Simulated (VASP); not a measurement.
Runs of VASP 6.6.1 on HfO2. The structure is cubic, space group Fm-3m (No. 225). Conventional cell: a = 5.115 Å, b = 5.115 Å, c = 5.115 Å, α = 90.00°, β = 90.00°, γ = 90.00°. Hf (site symmetry m-3m) has 8 O at 2.21 Å within 2.9 Å. Within 2.9 Å of O (site symmetry -43m) lie 4 Hf at 2.21 Å and 6 O at 2.56 Å. 

```tsv
level	spin	U	k mesh	cutoff (eV)	smearing	grid for exact exchange (PRECFOCK)	share of exact exchange	screening parameter	gap on the mesh (eV)	pressure (GPa)
PBE0	off	-	5 × 5 × 5	520	fermi-dirac 0.05 eV	Normal	0.25	-	(b)	-13.3
PBEsol-based global hybrid with 25 % exact exchange	off	-	5 × 5 × 5	520	fermi-dirac 0.05 eV	Normal	0.25	-	6.27	-18.7
PBE-based screened hybrid with 25 % exact exchange	off	-	5 × 5 × 5	520	fermi-dirac 0.05 eV	Normal	0.25	0.6 1/Å	(c)	-11.6
PBE-based screened hybrid with 25 % exact exchange	off	-	5 × 5 × 5	520	fermi-dirac 0.05 eV	Normal	0.25	0.4 1/Å	(a)	-12.5
PBEsol+D4+U	non-collinear, zero start, SOC	Hf d U = 7.0 eV	7 × 7 × 7, shifted	700	methfessel-paxton 0.15 eV	-	-	-	-	3.8
```

Alike in all rows: task single point; potentials or basis VASP PAW PBE potentials, release 64 (Hf_pv, O); cell as given.

**Question.** Fill in the values left out.

**Answer.** (a) 5.11; (b) 6.36; (c) 4.77.

Caveats: some runs use coarse meshes; the PAW data sets were made with another functional, which shifts forces and pressure a little; spin-orbit coupling is left out, which moves the levels of the heavy elements (at least some runs); an odd mesh through Γ misses points on the zone boundary, where band edges can lie (at least some runs); the cell stands under pressure (at least some runs).

A k mesh can miss the band edges, and rows without SOC leave out spin-orbit coupling on Hf.

Run times: 5 timed runs behind this (inputs of 3 atoms) needed 2.3 to 39 min of wall time each (median 19 min), on 1 to 8 MPI ranks of various AMD EPYC and Intel Xeon processors. Among them: PBEsol+D4+U single point with spin-orbit coupling, 2.3 min on 8 MPI ranks; PBE0 single point, 11 min on one MPI rank. Launch command of the longest: `mpirun -np 1 vasp_std > vasp.out`. Each time covers all that its run computed. The hosts were shared with other jobs, which can slow a run.
